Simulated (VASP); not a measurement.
# PbS (Immm) in VASP: a series of runs, part 2 of 2

VASP 6.6.1.

**3. Single point, LDA**

File INCAR:

```
PREC = Accurate
ENCUT = 500
EDIFF = 1E-6
ISMEAR = 0
SIGMA = 0.01
LREAL = False
LASPH = True
NELM = 120
ALGO = Normal
ISIF = 2
LWAVE = False
LCHARG = False
NBANDS = 17
GGA_COMPAT = False
```

File KPOINTS:

```
Automatic mesh
0
Gamma
  10 10 10
```

File POSCAR:

```
PbS
1.0
    0.0262174210      2.9201390068      2.8939215858
    2.9201390068      0.0262174210      2.8939215858
    2.9463564279      2.9463564279      0.0000000001
Pb S
1 1
Direct
    0.0000000000      0.0000000000      0.0000000000
    0.5000000000      0.5000000000      0.5000000000
```

Potentials or basis: VASP PAW LDA potentials, release 64 (Pb_d, S).

Run with:

```bash
$ cat potpaw_LDA.64/Pb_d/POTCAR potpaw_LDA.64/S/POTCAR > POTCAR
$ mpirun -np 1 vasp_std > vasp.out
```

OUTCAR:

```text
PREC = Accurate
   ENCUT = 500
   EDIFF = 1E-6
   ISMEAR = 0
   LREAL = False
   LASPH = True
   NELM = 120
   ISIF = 2

 ion  position               nearest neighbor table
   1  0.000  0.000  0.000-   2 2.89   2 2.89   2 2.92   2 2.92   2 2.92   2 2.92
   2  0.500  0.500  0.500-   1 2.89   1 2.89   1 2.92   1 2.92   1 2.92   1 2.92

  LATTYP: Found a body centered orthorhombic cell.
 ALAT       =     4.0926231551
 B/A-ratio  =     1.0181189575
 C/A-ratio  =     1.4142135623

  Lattice vectors:

 A1 = (   2.9201390069,   0.0262174211,  -2.8939215857)
 A2 = (  -2.9201390068,  -0.0262174210,  -2.8939215858)
 A3 = (   0.0262174210,   2.9201390068,   2.8939215858)

Analysis of symmetry for initial positions (statically):
=====================================================================
 Subroutine PRICEL returns:
 Original cell was already a primitive cell.

 Routine SETGRP: Setting up the symmetry group for a
 body centered orthorhombic supercell.

 Subroutine GETGRP returns: Found  8 space group operations
 (whereof  8 operations were pure point group operations)
 out of a pool of  8 trial point group operations.

The static configuration has the point symmetry D_2h.

Analysis of symmetry for dynamics (positions and initial velocities):
=====================================================================
 Subroutine PRICEL returns:
 Original cell was already a primitive cell.

 Routine SETGRP: Setting up the symmetry group for a
 body centered orthorhombic supercell.

 Subroutine GETGRP returns: Found  8 space group operations
 (whereof  8 operations were pure point group operations)
 out of a pool of  8 trial point group operations.

The dynamic configuration has the point symmetry D_2h.

 Subroutine INISYM returns: Found  8 space group operations
 (whereof  8 operations are pure point group operations),
 and found     1 'primitive' translations

----------------------------------------------------------------------------------------

                                     Primitive cell

  volume of cell :      49.3502

  direct lattice vectors                    reciprocal lattice vectors
     0.026217421  2.920139007  2.893921586    -0.172775932  0.172775932  0.172775932
     2.920139007  0.026217421  2.893921586     0.172775932 -0.172775932  0.172775932
     2.946356428  2.946356428  0.000000000     0.169701125  0.169701125 -0.172775932

  length of vectors
     4.111287063  4.111287063  4.166777220     0.299256693  0.299256693  0.295716869

  position of ions in fractional coordinates (direct lattice)
     0.000000000  0.000000000  0.000000000
     0.500000000  0.500000000  0.500000000

  ion indices of the primitive-cell ions
   primitive index   ion index
                 1           1
                 2           2

----------------------------------------------------------------------------------------

 KPOINTS: Automatic mesh

Automatic generation of k-mesh.
 Grid dimensions read from file:
 generate k-points for:   10   10   10

 Generating k-lattice:

  Cartesian coordinates                     Fractional coordinates (reciprocal lattice)
    -0.017277593  0.017277593  0.017277593     0.100000000  0.000000000  0.000000000
     0.017277593 -0.017277593  0.017277593     0.000000000  0.100000000  0.000000000
     0.016970112  0.016970112 -0.017277593    -0.000000000 -0.000000000  0.100000000

  Length of vectors
     0.029925669  0.029925669  0.029571687

  Shift w.r.t. Gamma in fractional coordinates (k-lattice)
     0.000000000  0.000000000  0.000000000

 Subroutine IBZKPT returns following result:
 ===========================================

 Found    171 irreducible k-points:

 Following reciprocal coordinates:
            Coordinates               Weight
  0.000000  0.000000  0.000000      1.000000
  0.100000 -0.000000  0.000000      4.000000
  0.200000 -0.000000  0.000000      4.000000
  0.300000  0.000000 -0.000000      4.000000
  0.400000 -0.000000  0.000000      4.000000
  0.500000  0.000000  0.000000      2.000000
[... 16 lines left out ...]
  0.300000  0.300000  0.000000      2.000000
  0.400000  0.300000  0.000000      4.000000
 [... further k-points ...]
   k-points           NKPTS =    171   k-points in BZ     NKDIM =    171   number of bands    NBANDS=     17
   number of dos      NEDOS =    301   number of ions     NIONS =      2
   total plane-waves  NPLWV =  27000
   dimension x,y,z NGX =    30 NGY =   30 NGZ =   30
   dimension x,y,z NGXF=    60 NGYF=   60 NGZF=   60
   ions per type =               1   1
   NGX,Y,Z   is equivalent  to a cutoff of  12.13, 12.13, 11.97 a.u.
   NGXF,Y,Z  is equivalent  to a cutoff of  24.26, 24.26, 23.94 a.u.
 SYSTEM =  unknown system
   PREC   = accura    normal or accurate (medium, high low for compatibility)
   ISTART =      0    job   : 0-new  1-cont  2-samecut
   ICHARG =      2    charge: 1-file 2-atom 10-const
   ISPIN  =      1    spin polarized calculation?
   LNONCOLLINEAR =      F non collinear calculations
   LSORBIT =      F    spin-orbit coupling
   LASPH  =      T    aspherical Exc in radial PAW
   ENCUT  =  500.0 eV  36.75 Ry    6.06 a.u.   7.50  7.50  7.60*2*pi/ulx,y,z
   NELM   =    120;   NELMIN=  2; NELMDL= -5     # of ELM steps
   EDIFF  = 0.1E-05   stopping-criterion for ELM
   LREAL  =      F    real-space projection
   EDIFFG = 0.1E-04   stopping-criterion for IOM
   NSW    =      0    number of steps for IOM
   IBRION =     -1    ionic relax: 0-MD 1-quasi-New 2-CG
   NFREE  =      0    steps in history (QN), initial steepest desc. (CG)
   ISIF   =      2    stress and relaxation
   ISYM   =      2    0-nonsym 1-usesym 2-fastsym
   POTIM  = 0.5000    time-step for ionic-motion
   TEBEG  =    0.0;   TEEND  =   0.0 temperature during run
   PSTRESS=    0.0 pullay stress
   NELECT =      20.0000    total number of electrons
   NUPDOWN=      -1.0000    fix difference up-down
   EMIN   =  10.00;   EMAX   =-10.00  energy-range for DOS
   EFERMI =   0.00;   METHOD = LEGACY
   ISMEAR =     0;   SIGMA  =   0.01  broadening in eV -4-tet -1-fermi 0-gaus
   EFERMI_NEDOS =   21; number of points for ismear=-14 and -15
   IALGO  =     38    algorithm
   IMIX   =      4    mixing-type and parameters
     AMIX     =   0.40;   BMIX     =  1.00
     AMIX_MAG =   1.60;   BMIX_MAG =  1.00
  volume/ion in A,a.u.               =      24.68       166.52
  Fermi-wavevector in a.u.,A,eV,Ry     =   1.211496  2.289395 19.969570  1.467722
  Thomas-Fermi vector in A             =   2.347009
   LORBIT       =      0    0 simple, 1 ext, 2 COOP (PROOUT), +10 PAW based schemes
   GGA     = CA    functional components
   LHFCALC =     F    Hartree Fock is set to
   AEXX    =    0.0000 exact exchange contribution
   IVDW    =     0    specifies the selected vdW correction
   LEPSILON=     F    determine dielectric tensor
   LRPA    =     F    only Hartree local field effects (RPA)
 non-spin polarized calculation
 Gauss-broadening in eV      SIGMA  =   0.01
  energy-cutoff  :      500.00
  volume of cell :       49.35
 maximum number of plane-waves:      1277
 NGX is ok and might be reduce to    30

 number of electron      19.9999995 magnetization

 Free energy of the ion-electron system (eV)
  ---------------------------------------------------
  ext. energy  EPLUGINS =         0.00000000
  ---------------------------------------------------
  free energy    TOTEN  =        -9.99431468 eV

  energy without entropy =       -9.99431468  energy(sigma->0) =       -9.99431468

 E-fermi :   6.4285     XC(G=0): -10.2855

 val. band max:        6.3914944404   @ k =   0.5000   0.0000   0.0000
 cond. band min:       6.4659971109   @ k =   0.0000   0.0000   0.5000
 fundamental gap:      0.0745026705
 Fermi energy:         6.4284594379

 k-point     1 :       0.0000    0.0000    0.0000
  band No.  band energies     occupation
      1     -10.5326      2.00000
      2     -10.5296      2.00000
      3     -10.5291      2.00000
      4     -10.5250      2.00000
      5     -10.5183      2.00000
      6      -7.7381      2.00000
[... 9 lines left out ...]
     16      12.9639      0.00000
     17      14.6267      0.00000
[... 441 lines left out ...]
 k-point    24 :       0.4000    0.3000    0.0000
  band No.  band energies     occupation
      1     -10.6644      2.00000
      2     -10.5532      2.00000
      3     -10.5050      2.00000
      4     -10.4718      2.00000
      5     -10.4642      2.00000
      6      -6.2602      2.00000
[... 9 lines left out ...]
     16      17.4710      0.00000
     17      17.9553      0.00000

 [... further k-points ...]

------------------------ aborting loop because EDIFF is reached ----------------------------------------

  FORCE on cell =-STRESS in cart. coord.  units (eV):
  Direction    XX          YY          ZZ          XY          YZ          ZX
  --------------------------------------------------------------------------------------
  -------------------------------------------------------------------------------------
  Total        0.1088517      0.1088517      0.5429764     -0.0905923     -0.0000000     -0.0000000
  in kB        3.5339235      3.5339235     17.6279861     -2.9411227     -0.0000000     -0.0000000
  external PRESSURE =       8.2319444 kB  Pullay stress =       0.0000000 kB

 VOLUME and BASIS-vectors are now :
 -----------------------------------------------------------------------------
  energy-cutoff  :      500.00
  volume of cell :       49.35
      direct lattice vectors                 reciprocal lattice vectors
     0.026217421  2.920139007  2.893921586    -0.172775932  0.172775932  0.172775932
     2.920139007  0.026217421  2.893921586     0.172775932 -0.172775932  0.172775932
     2.946356428  2.946356428  0.000000000     0.169701125  0.169701125 -0.172775932

 POSITION                                       TOTAL-FORCE (eV/Angst)
 -----------------------------------------------------------------------------------
      0.00000      0.00000      0.00000        -0.000000      0.000000     -0.000000
      2.94636      2.94636      2.89392         0.000000     -0.000000      0.000000
 -----------------------------------------------------------------------------------
    total drift:                               -0.000000      0.000000      0.000000

  FREE ENERGIE OF THE ION-ELECTRON SYSTEM (eV)
  ---------------------------------------------------
  free  energy   TOTEN  =        -9.9943146764 eV

  energy  without entropy=       -9.9943146764  energy(sigma->0) =       -9.99431468
```

OSZICAR:

```text
N       E                     dE             d eps       ncg     rms          rms(c)
DAV:   1     0.156591957345E+03    0.15659E+03   -0.95250E+03  5830   0.122E+03
DAV:   2     0.129155039282E+01   -0.15530E+03   -0.14961E+03  6233   0.315E+02
DAV:   3    -0.101238673540E+02   -0.11415E+02   -0.11300E+02  7507   0.903E+01
DAV:   4    -0.104018644686E+02   -0.27800E+00   -0.27774E+00  7534   0.152E+01
DAV:   5    -0.104121241058E+02   -0.10260E-01   -0.10259E-01  8515   0.284E+00    0.495E+00
DAV:   6    -0.100057752742E+02    0.40635E+00   -0.11459E+00  9304   0.776E+00    0.349E+00
DAV:   7    -0.999782501266E+01    0.79503E-02   -0.10347E-01  7157   0.165E+00    0.183E+00
DAV:   8    -0.999456937178E+01    0.32556E-02   -0.96472E-03  7373   0.102E+00    0.997E-02
DAV:   9    -0.999429359182E+01    0.27578E-03   -0.15349E-03  9319   0.331E-01    0.787E-02
DAV:  10    -0.999432109080E+01   -0.27499E-04   -0.12504E-04  6720   0.849E-02    0.423E-02
DAV:  11    -0.999431464891E+01    0.64419E-05   -0.25613E-05  8380   0.571E-02    0.139E-02
DAV:  12    -0.999431467638E+01   -0.27477E-07   -0.11487E-06  5066   0.114E-02
   1 F= -.99943147E+01 E0= -.99943147E+01  d E =-.300876E-10
```

It took 98 s on 1 thread of Intel Xeon 8481C, shared host; peak memory 0.25 GiB.

Results:

- Free energy: -9.9943 eV
- Pressure: 0.8 GPa
- Band gap on the k mesh: zero (bands 10 and 11 overlap by 0.07 eV)

Caveat: semilocal functionals underestimate gaps, and a narrow one can read as zero; spin-orbit coupling is left out, which moves the levels of the heavy elements.

The gap in the log of VASP goes by the Fermi energy; the results here count the filled bands.